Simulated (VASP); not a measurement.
A run of VASP 6.6.1 is set up as follows.

Contents of INCAR:

```
SYSTEM = Be
  PREC = Accurate
  ENCUT = 600
  EDIFF = 1E-7
  ISMEAR = -1
  SIGMA = 0.1
  LREAL = .FALSE.
  LASPH = .TRUE.
  NELM = 120
  ALGO = Normal
  ISIF = 3
  LWAVE = .FALSE.
  LCHARG = .FALSE.
  GGA = PE
  IBRION = 2
  NSW = 80
  EDIFFG = -0.01
  GGA_COMPAT = .FALSE.
  NELMIN = 4
```

KPOINTS

```
regular mesh
0
G
  8 8 5
  0 0 0
```

The input POSCAR:

```
Be
1.0
    1.1896467149     -2.0605285533      0.0000000000
    1.1896467149      2.0605285533      0.0000000000
    0.0000000000      0.0000000000      3.8438693216
Be
2
Direct
    0.3333333333      0.6666666667      0.2500000000
    0.6666666667      0.3333333333      0.7500000000
```

Potentials or basis: VASP PAW PBE potentials, release 64 (Be).

Command:

```console
$ cat potpaw_PBE.64/Be/POTCAR > POTCAR
$ mpirun -np 1 vasp_std > vasp.out
```

(1) Estimate the band gap on the k mesh.

(2) Predict the space group after relaxing (to 0.1 Å).

(3) What does it give for the relaxed cell?

(4) Predict the relaxed volume.

## Answers

(1) zero (bands 2 and 3 overlap by 0.11 eV).

(2) P6_3/mmc (No. 194).

(3) a = 2.257 Å, b = 2.257 Å, c = 3.587 Å, α = 90.00°, β = 90.00°, γ = 120.00°.

(4) 7.91 Å³/atom.

Caveat: the k points lie up to 0.40 Å⁻¹ apart in the final cell; the volume moved by over 15 % at a fixed basis, so the end points are rough.

Time and hardware: the PBE cell relaxation behind this (2 atoms in its input) needed 17 s of wall time on one MPI rank of Intel Xeon 8481C. The host was shared with other jobs, which can slow a run.
